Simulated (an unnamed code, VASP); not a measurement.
**Two plane-wave programs on Ge2BiP3**

INCAR

```
SYSTEM = Ge2BiP3
ALGO = Normal
EDIFF = 1E-6
EDIFFG = -0.04
ENCUT = 600
GGA = PE
IBRION = 2
ISIF = 3
ISMEAR = 0
LASPH = .True.
LCHARG = .False.
LREAL = .False.
LWAVE = .False.
NELM = 60
NSW = 90
PREC = Accurate
SIGMA = 0.1
```

File KPOINTS:

```
k-points
0
Gamma
  6 6 4
  0 0 0
```

POSCAR

```
Ge2BiP3
1.0
    4.6442256000      0.0000000000      0.0000000000
   -2.3221128000      4.0220173500      0.0000000000
    0.0000000000      0.0000000000      5.6879914800
Ge Bi P
2 1 3
Direct
    0.6666666700      0.3333333300      0.3333333300
    0.3333333300      0.6666666700      0.6666666700
    0.0000000000      0.0000000000      0.0000000000
    0.6666666700      0.3333333300      0.8333333300
    0.3333333300      0.6666666700      0.1666666700
    0.0000000000      0.0000000000      0.5000000000
```

Input for the unnamed code:

```yaml
crystal:
  lattice:
    - [4.6442256, 0.0, 0.0]
    - [-2.3221128, 4.02201735, 0.0]
    - [0.0, 0.0, 5.68799148]
  atoms:
    - { symbol: Ge, position: [0.66666667, 0.33333333, 0.33333333] }
    - { symbol: Ge, position: [0.33333333, 0.66666667, 0.66666667] }
    - { symbol: Bi, position: [0.0, 0.0, 0.0] }
    - { symbol: P, position: [0.66666667, 0.33333333, 0.83333333] }
    - { symbol: P, position: [0.33333333, 0.66666667, 0.16666667] }
    - { symbol: P, position: [0.0, 0.0, 0.5] }
basis:
  ecutwfc: 420
kpoints:
  mp_grid: { grid: [6, 6, 4] }
hamiltonian:
  xc: pbe
scf:
  occupations: { method: gaussian, width: 0.1 }
  lower_state_search: "off"
output:
  forces: true
  stress: true
  eigenvalues: true
relax:
  adjacent_minimum: "off"
  f_tol: 0.04
  max_steps: 70
  cell: { stress_tol: 0.4 }
```

Alike in both runs: task relaxation of cell and atoms; functional PBE; k mesh 6 × 6 × 4; occupations gaussian, width 0.1 eV; no spin polarisation.

|  | VASP | unnamed code |
| --- | --- | --- |
| version | VASP 6.6.1 | unnamed code |
| potentials or method | VASP PAW PBE potentials, release 64 (Ge_d, Bi_d, P) | scalar-relativistic, plane waves, PAW |
| plane-wave cutoff (eV) | 600 | 420 |
| valence electrons in the cell | 58 | 58 |

VASP gave:

| Quantity | Value |
| --- | --- |
| gap on the k mesh at the Fermi level, each at its own relaxed structure (eV) | none |
| relaxed volume (Å³/atom) | 19.57 |
| relaxed length of the cell vector where the two differ most in proportion (Å) | 6.464 |

What did the unnamed code give for the same quantities?

gap on the k mesh at the Fermi level, each at its own relaxed structure (eV): none; relaxed volume (Å³/atom): 19.50; relaxed length of the cell vector where the two differ most in proportion (Å): 6.439.

A gap of «none» marks a metal or a gap that the smearing closes.

Neither program's run includes spin-orbit coupling.

Run times:

- unnamed code: 51 s of wall time on 1 thread of an Intel Xeon at 2.7 GHz, started by `dft run input.yaml --threads 1 --pin off --max-ram 2560MiB --backend cpu --events-out ev --progress --plain --runs-dir out`.

Each run was timed once on a host shared with other jobs, which can slow it. The unnamed code's time covers its whole relaxation, of 8 steps. The unnamed code was a development build.
